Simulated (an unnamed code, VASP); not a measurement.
Two plane-wave programs on WC

File INCAR:

```
SYSTEM = WC
  PREC = Accurate
  ENCUT = 1000
  EDIFF = 1E-8
  ISMEAR = -1
  SIGMA = 0.05
  LREAL = .FALSE.
  LASPH = .TRUE.
  NELM = 120
  ALGO = Normal
  ISIF = 2
  LWAVE = .FALSE.
  LCHARG = .FALSE.
  GGA = PE
  LEFG = .TRUE.
  NBANDS = 16
  GGA_COMPAT = .FALSE.
```

Contents of KPOINTS:

```
Automatic mesh
0
G
  14 14 13
  0 0 0
```

Contents of POSCAR:

```
WC
1.0
    2.9005014360      0.0000000000      0.0000000000
   -1.4502507180      2.5119079273      0.0000000000
    0.0000000000      0.0000000000      2.8290000000
W C
1 1
Direct
    0.0000000000      0.0000000000      0.0000000000
    0.6666666667      0.3333333333      0.5000000000
```

Input for the unnamed code:

```yaml
crystal:
  lattice:
    - [2.900501436, 0.0, 0.0]
    - [-1.450250718, 2.5119079273, 0.0]
    - [0.0, 0.0, 2.829]
  atoms:
    - { symbol: W, position: [0.0, 0.0, 0.0] }
    - { symbol: C, position: [0.6666666667, 0.3333333333, 0.5] }
kpoints:
  mp_grid: { grid: [14, 14, 13] }
  band_path:
    path:
      - [0.0, 0.0, 0.0]
      - [0.5, 0.0, 0.0]
      - [0.3333333333, 0.3333333333, 0.0]
      - [0.0, 0.0, 0.0]
      - [0.0, 0.0, 0.5]
      - [0.5, 0.0, 0.5]
      - [0.3333333333, 0.3333333333, 0.5]
      - [0.0, 0.0, 0.5]
      - [0.5, 0.0, 0.5]
    npoints: 8
scf:
  occupations: { method: fermi_dirac, width: 0.05 }
hamiltonian:
  xc: pbe
  pseudopotentials: { kind: paw }
output:
  forces: true
  stress: true
  eigenvalues: true
  efg: { contact_densities: true }
  populations: true
  bader: true
  dos: { projected: true, de: 0.2, e_range: [-14, 8] }
```

Alike in both runs: task electric field gradients; functional PBE; k mesh 14 × 14 × 13; occupations fermi-dirac, width 0.05 eV; no spin polarisation.

|  | VASP | unnamed code |
| --- | --- | --- |
| version | VASP 6.6.1 | unnamed code |
| potentials or method | VASP PAW PBE potentials, release 64 (W_sv, C_h) | PAW with the unnamed code's default frozen-core files, scalar-relativistic |
| plane-wave cutoff (eV) | 1000 | 420 |
| valence electrons in the cell | 18 | 18 |

|  | VASP | unnamed code | unnamed code less VASP |
| --- | --- | --- | --- |
| size of Vzz on the site where it differs most (V/Å²) | 139.5 | 135.0 | -4.52 |

With one functional, cell and mesh, what is left measures potentials, basis and numerics.

Spin-orbit coupling is off throughout.
